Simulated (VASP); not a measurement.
Set up this calculation in VASP 6.6.1, as the native input.

```
Task                   : relaxation of cell and atoms
Functional             : PBE
Dispersion             : D3(BJ)
Potentials or basis    : VASP PAW PBE potentials, release 64 (Cr_pv)
Cutoff                 : 600 eV
k mesh                 : 20 × 20 × 20
Occupations            : gaussian, width 0.1 eV
Spin                   : no spin polarisation
Dipole correction      : no
Further INCAR settings : ALGO = Fast; EDIFF = 1e-06; IBRION = 2; EDIFFG = -0.005; NSW = 100; ISIF = 3
```

The structure of Cr lies in POSCAR:

```
Cr
1.0
   -1.4114709093      1.4114709093      1.4114709093
    1.4114709093     -1.4114709093      1.4114709093
    1.4114709093      1.4114709093     -1.4114709093
Cr
1
Direct
    0.0000000000      0.0000000000      0.0000000000
```

The input as run:

INCAR

```
SYSTEM = Cr
  PREC = Accurate
  ENCUT = 600
  EDIFF = 1E-6
  ISMEAR = 0
  SIGMA = 0.1
  LREAL = .FALSE.
  LASPH = .TRUE.
  NELM = 100
  ALGO = Fast
  ISIF = 3
  LWAVE = .FALSE.
  LCHARG = .FALSE.
  GGA = PE
  IVDW = 12
  IBRION = 2
  NSW = 100
  EDIFFG = -0.005
```

KPOINTS

```
regular mesh
0
G
  20 20 20
  0 0 0
```

Potentials or basis: VASP PAW PBE potentials, release 64 (Cr_pv).

Launch:

```sh
$ cat potpaw_PBE.64/Cr_pv/POTCAR > POTCAR
$ mpirun -np 1 vasp_std > vasp.out
```

Results of the run:

The relaxed volume is 11.21 Å³/atom, the relaxed cell is a = 2.442 Å, b = 2.442 Å, c = 2.442 Å, α = 109.47°, β = 109.47°, γ = 109.47° and the space group after relaxing (to 0.05 Å) is Im-3m (No. 229). The energy gained by relaxing is 0.1 meV/atom. The ionic steps are 5, the pressure after relaxing is -0.1 GPa and the band gap on the k mesh is zero (band 6 reaches 13.95 eV, above the bottom of band 7 at 10.46 eV). The dispersion energy per atom is -0.511 eV.

Caveat: the run has no spin polarisation; pairwise dispersion overbinds metals, which lowers pressure and volume.

It took 57 s on 1 thread of Intel(R) Xeon(R) Platinum 8375C CPU @ 2.90GHz (Ice Lake) (shared host), peak memory 0.17 GiB.
